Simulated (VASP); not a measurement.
# Ca2C (Fm-3m) in VASP: single point with r2SCAN

Aim: the single point of Ca2C with r2SCAN.

All numbers are computed with VASP 6.6.1; they aren't measurements. Logs are shortened: lines on timing, memory, paths and dates and some standing lists are left out, and cuts for length are marked.

### 1 The cell of the first run

The structure is cubic, space group Fm-3m (No. 225). The conventional cell has a = 6.257 Å, b = 6.257 Å, c = 6.257 Å, α = 90.00°, β = 90.00°, γ = 90.00°. Within 3.6 Å of C (site symmetry m-3m) lie 8 Ca at 2.71 Å. Ca (site symmetry -43m) has 4 C at 2.71 Å and 6 Ca at 3.13 Å within 3.6 Å.

### 2 Single point, r2SCAN

File POSCAR:

```
Ca2C
1.0
    0.0000000000      3.1285803957      3.1285803957
    3.1285803957      0.0000000000      3.1285803957
    3.1285803957      3.1285803957      0.0000000000
C Ca
1 2
Direct
    0.0000000000      0.0000000000      0.0000000000
    0.2500000000      0.2500000000      0.2500000000
    0.7500000000      0.7500000000      0.7500000000
```

File INCAR.step1:

```
SYSTEM = Ca2C
PREC = Accurate
ENCUT = 660
ISMEAR = 0
SIGMA = 0.001
LREAL = .False.
LASPH = .True.
NELM = 120
NBANDS = 19
GGA = PE
ALGO = Normal
EDIFF = 1E-5
LWAVE = .True.
LCHARG = .False.
GGA_COMPAT = .False.
```

File INCAR.step2:

```
SYSTEM = Ca2C
PREC = Accurate
ENCUT = 660
EDIFF = 1E-6
ISMEAR = 0
SIGMA = 0.001
LREAL = .False.
LASPH = .True.
NELM = 120
ALGO = Normal
ISIF = 2
LWAVE = .False.
LCHARG = .False.
METAGGA = R2SCAN
LMIXTAU = .True.
NBANDS = 19
ISTART = 1
GGA_COMPAT = .False.
```

File KPOINTS:

```
Automatic mesh
0
Gamma
  6 6 6
  0 0 0
```

Potentials or basis: VASP PAW PBE potentials, release 64 (C, Ca_sv).

Command:

```console
$ cat potpaw_PBE.64/C/POTCAR potpaw_PBE.64/Ca_sv/POTCAR > POTCAR
$ cp INCAR.step1 INCAR
$ mpirun -np 1 vasp_std > vasp.out
$ cp INCAR.step2 INCAR
$ mpirun -np 1 vasp_std > vasp.out
```

OUTCAR:

```text
SYSTEM = Ca2C
   PREC = Accurate
   ENCUT = 660
   EDIFF = 1E-6
   ISMEAR = 0
   LREAL = .False.
   LASPH = .True.
   NELM = 120
   ISIF = 2
   METAGGA = R2SCAN
   ISTART = 1

 ion  position               nearest neighbor table
   1  0.000  0.000  0.000-
   2  0.250  0.250  0.250-   3 3.13   3 3.13   3 3.13   3 3.13   3 3.13   3 3.13
   3  0.750  0.750  0.750-   2 3.13   2 3.13   2 3.13   2 3.13   2 3.13   2 3.13

  LATTYP: Found a face centered cubic cell.
 ALAT       =     6.2571607914

  Lattice vectors:

 A1 = (   0.0000000000,   3.1285803957,   3.1285803957)
 A2 = (   3.1285803957,   0.0000000000,   3.1285803957)
 A3 = (   3.1285803957,   3.1285803957,   0.0000000000)

Analysis of symmetry for initial positions (statically):
=====================================================================
 Subroutine PRICEL returns:
 Original cell was already a primitive cell.

 Routine SETGRP: Setting up the symmetry group for a
 face centered cubic supercell.

 Subroutine GETGRP returns: Found 48 space group operations
 (whereof 48 operations were pure point group operations)
 out of a pool of 48 trial point group operations.

The static configuration has the point symmetry O_h .

Analysis of symmetry for dynamics (positions and initial velocities):
=====================================================================
 Subroutine PRICEL returns:
 Original cell was already a primitive cell.

 Routine SETGRP: Setting up the symmetry group for a
 face centered cubic supercell.

 Subroutine GETGRP returns: Found 48 space group operations
 (whereof 48 operations were pure point group operations)
 out of a pool of 48 trial point group operations.

The dynamic configuration has the point symmetry O_h .

 Subroutine INISYM returns: Found 48 space group operations
 (whereof 48 operations are pure point group operations),
 and found     1 'primitive' translations

----------------------------------------------------------------------------------------

                                     Primitive cell

  volume of cell :      61.2452

  direct lattice vectors                    reciprocal lattice vectors
     0.000000000  3.128580396  3.128580396    -0.159816894  0.159816894  0.159816894
     3.128580396  0.000000000  3.128580396     0.159816894 -0.159816894  0.159816894
     3.128580396  3.128580396  0.000000000     0.159816894  0.159816894 -0.159816894

  length of vectors
     4.424480827  4.424480827  4.424480827     0.276810980  0.276810980  0.276810980

  position of ions in fractional coordinates (direct lattice)
     0.000000000  0.000000000  0.000000000
     0.250000000  0.250000000  0.250000000
     0.750000000  0.750000000  0.750000000

  ion indices of the primitive-cell ions
   primitive index   ion index
                 1           1
                 2           2
                 3           3

----------------------------------------------------------------------------------------

 KPOINTS: Automatic mesh

Automatic generation of k-mesh.
 Grid dimensions read from file:
 generate k-points for:    6    6    6

 Generating k-lattice:

  Cartesian coordinates                     Fractional coordinates (reciprocal lattice)
    -0.026636149  0.026636149  0.026636149     0.166666667  0.000000000  0.000000000
     0.026636149 -0.026636149  0.026636149     0.000000000  0.166666667  0.000000000
     0.026636149  0.026636149 -0.026636149     0.000000000  0.000000000  0.166666667

  Length of vectors
     0.046135163  0.046135163  0.046135163

  Shift w.r.t. Gamma in fractional coordinates (k-lattice)
     0.000000000  0.000000000  0.000000000

 Subroutine IBZKPT returns following result:
 ===========================================

 Found     16 irreducible k-points:

 Following reciprocal coordinates:
            Coordinates               Weight
  0.000000  0.000000  0.000000      1.000000
  0.166667  0.000000  0.000000      8.000000
  0.333333  0.000000  0.000000      8.000000
  0.500000  0.000000  0.000000      4.000000
  0.166667  0.166667  0.000000      6.000000
  0.333333  0.166667  0.000000     24.000000
[... 8 lines left out ...]
 -0.333333  0.333333  0.166667     24.000000
 -0.333333  0.500000  0.166667     12.000000
   k-points           NKPTS =     16   k-points in BZ     NKDIM =     16   number of bands    NBANDS=     19
   number of dos      NEDOS =    301   number of ions     NIONS =      3
   total plane-waves  NPLWV =  64000
   dimension x,y,z NGX =    40 NGY =   40 NGZ =   40
   dimension x,y,z NGXF=    80 NGYF=   80 NGZF=   80
   ions per type =               1   2
   NGX,Y,Z   is equivalent  to a cutoff of  15.03, 15.03, 15.03 a.u.
   NGXF,Y,Z  is equivalent  to a cutoff of  30.06, 30.06, 30.06 a.u.
 SYSTEM =  Ca2C
   PREC   = accura    normal or accurate (medium, high low for compatibility)
   ISTART =      1    job   : 0-new  1-cont  2-samecut
   ICHARG =      0    charge: 1-file 2-atom 10-const
   ISPIN  =      1    spin polarized calculation?
   LNONCOLLINEAR =      F non collinear calculations
   LSORBIT =      F    spin-orbit coupling
   LASPH  =      T    aspherical Exc in radial PAW
   ENCUT  =  660.0 eV  48.51 Ry    6.96 a.u.   9.27  9.27  9.27*2*pi/ulx,y,z
   NELM   =    120;   NELMIN=  2; NELMDL=  0     # of ELM steps
   EDIFF  = 0.1E-05   stopping-criterion for ELM
   LREAL  =      F    real-space projection
   EDIFFG = 0.1E-04   stopping-criterion for IOM
   NSW    =      0    number of steps for IOM
   IBRION =     -1    ionic relax: 0-MD 1-quasi-New 2-CG
   NFREE  =      0    steps in history (QN), initial steepest desc. (CG)
   ISIF   =      2    stress and relaxation
   ISYM   =      2    0-nonsym 1-usesym 2-fastsym
   POTIM  = 0.5000    time-step for ionic-motion
   TEBEG  =    0.0;   TEEND  =   0.0 temperature during run
   PSTRESS=    0.0 pullay stress
   NELECT =      24.0000    total number of electrons
   NUPDOWN=      -1.0000    fix difference up-down
   EMIN   =  10.00;   EMAX   =-10.00  energy-range for DOS
   EFERMI =   0.00;   METHOD = LEGACY
   ISMEAR =     0;   SIGMA  =   0.00  broadening in eV -4-tet -1-fermi 0-gaus
   EFERMI_NEDOS =   21; number of points for ismear=-14 and -15
   IALGO  =     38    algorithm
   IMIX   =      4    mixing-type and parameters
     AMIX     =   0.40;   BMIX     =  1.00
     AMIX_MAG =   1.60;   BMIX_MAG =  1.00
  volume/ion in A,a.u.               =      20.42       137.77
  Fermi-wavevector in a.u.,A,eV,Ry     =   1.197994  2.263880 19.526936  1.435189
  Thomas-Fermi vector in A             =   2.333894
   LORBIT       =      0    0 simple, 1 ext, 2 COOP (PROOUT), +10 PAW based schemes
   METAGGA = R2SCAN    functional components
   LHFCALC =     F    Hartree Fock is set to
   AEXX    =    0.0000 exact exchange contribution
   IVDW    =     0    specifies the selected vdW correction
   LEPSILON=     F    determine dielectric tensor
   LRPA    =     F    only Hartree local field effects (RPA)
 non-spin polarized calculation
 Gauss-broadening in eV      SIGMA  =   0.00
  energy-cutoff  :      660.00
  volume of cell :       61.25
 maximum number of plane-waves:      2397
 NGX is ok and might be reduce to    40

 number of electron      23.9999999 magnetization

 Free energy of the ion-electron system (eV)
  ---------------------------------------------------
  ext. energy  EPLUGINS =         0.00000000
  ---------------------------------------------------
  free energy    TOTEN  =       -23.30795067 eV

  energy without entropy =      -23.30795067  energy(sigma->0) =      -23.30795067

 E-fermi :   3.3532     XC(G=0):  -9.9760

 val. band max:        3.2208038667   @ k =   0.5000   0.5000   0.0000
 cond. band min:       3.6204091394   @ k =   0.5000   0.5000   0.0000
 fundamental gap:      0.3996052726
 Fermi energy:         3.3532308997

 k-point     1 :       0.0000    0.0000    0.0000
  band No.  band energies     occupation
      1     -38.7545      2.00000
      2     -38.5448      2.00000
      3     -19.0423      2.00000
      4     -19.0423      2.00000
      5     -19.0423      2.00000
      6     -18.6134      2.00000
[... 11 lines left out ...]
     18       9.5364      0.00000
     19      10.2832      0.00000

 k-point     2 :       0.1667    0.0000    0.0000
  band No.  band energies     occupation
      1     -38.7398      2.00000
      2     -38.5582      2.00000
      3     -19.0271      2.00000
      4     -19.0172      2.00000
      5     -19.0172      2.00000
      6     -18.6607      2.00000
[... 11 lines left out ...]
     18       9.1677      0.00000
     19      10.4033      0.00000

 k-point     3 :       0.3333    0.0000    0.0000
  band No.  band energies     occupation
      1     -38.7003      2.00000
      2     -38.5954      2.00000
      3     -18.9788      2.00000
      4     -18.9462      2.00000
      5     -18.9462      2.00000
      6     -18.7720      2.00000
[... 11 lines left out ...]
     18       8.5077      0.00000
     19       9.0281      0.00000

 k-point     4 :       0.5000    0.0000    0.0000
  band No.  band energies     occupation
      1     -38.6473      2.00000
      2     -38.6472      2.00000
      3     -18.9048      2.00000
      4     -18.8770      2.00000
      5     -18.8474      2.00000
      6     -18.8474      2.00000
[... 231 lines left out ...]
     18       9.0900      0.00000
     19       9.1634      0.00000

 k-point    15 :      -0.3333    0.3333    0.1667
  band No.  band energies     occupation
      1     -38.6463      2.00000
      2     -38.6463      2.00000
      3     -19.1724      2.00000
      4     -19.1471      2.00000
      5     -18.8553      2.00000
      6     -18.8549      2.00000
[... 11 lines left out ...]
     18       8.6368      0.00000
     19       9.1696      0.00000

 k-point    16 :      -0.3333    0.5000    0.1667
  band No.  band energies     occupation
      1     -38.6633      2.00000
      2     -38.6285      2.00000
      3     -19.2401      2.00000
      4     -19.1729      2.00000
      5     -19.0002      2.00000
      6     -18.7045      2.00000
[... 11 lines left out ...]
     18       8.2654      0.00000
     19       9.1170      0.00000

------------------------ aborting loop because EDIFF is reached ----------------------------------------

  FORCE on cell =-STRESS in cart. coord.  units (eV):
  Direction    XX          YY          ZZ          XY          YZ          ZX
  --------------------------------------------------------------------------------------
  -------------------------------------------------------------------------------------
  Total        0.1420427      0.1420427      0.1420427      0.0000000     -0.0000000      0.0000000
  in kB        3.7158439      3.7158439      3.7158439      0.0000000     -0.0000000      0.0000000
  external PRESSURE =       3.7158439 kB  Pullay stress =       0.0000000 kB

 VOLUME and BASIS-vectors are now :
 -----------------------------------------------------------------------------
  energy-cutoff  :      660.00
  volume of cell :       61.25
      direct lattice vectors                 reciprocal lattice vectors
     0.000000000  3.128580396  3.128580396    -0.159816894  0.159816894  0.159816894
     3.128580396  0.000000000  3.128580396     0.159816894 -0.159816894  0.159816894
     3.128580396  3.128580396  0.000000000     0.159816894  0.159816894 -0.159816894

 POSITION                                       TOTAL-FORCE (eV/Angst)
 -----------------------------------------------------------------------------------
      0.00000      0.00000      0.00000        -0.000000     -0.000000     -0.000000
      1.56429      1.56429      1.56429        -0.000000     -0.000000     -0.000000
      4.69287      4.69287      4.69287         0.000000      0.000000      0.000000
 -----------------------------------------------------------------------------------
    total drift:                               -0.000000     -0.000000      0.000000

  FREE ENERGIE OF THE ION-ELECTRON SYSTEM (eV)
  ---------------------------------------------------
  free  energy   TOTEN  =       -23.3079506732 eV

  energy  without entropy=      -23.3079506732  energy(sigma->0) =      -23.30795067
```

It took 2.8 min on 1 thread of Intel Xeon (Emerald Rapids), shared host; peak memory 0.27 GiB.

Results:

```yaml
Free_energy: -23.3080 eV
Pressure: 0.4 GPa
Band_gap_on_the_k_mesh: 0.40 eV
```

Caveat: the structure was generated, so it needn't be the stable form of Ca2C; semilocal functionals underestimate gaps, and a narrow one can read as zero; the PAW data sets were made with another functional, which shifts forces and pressure a little. A k mesh can miss the band edges.
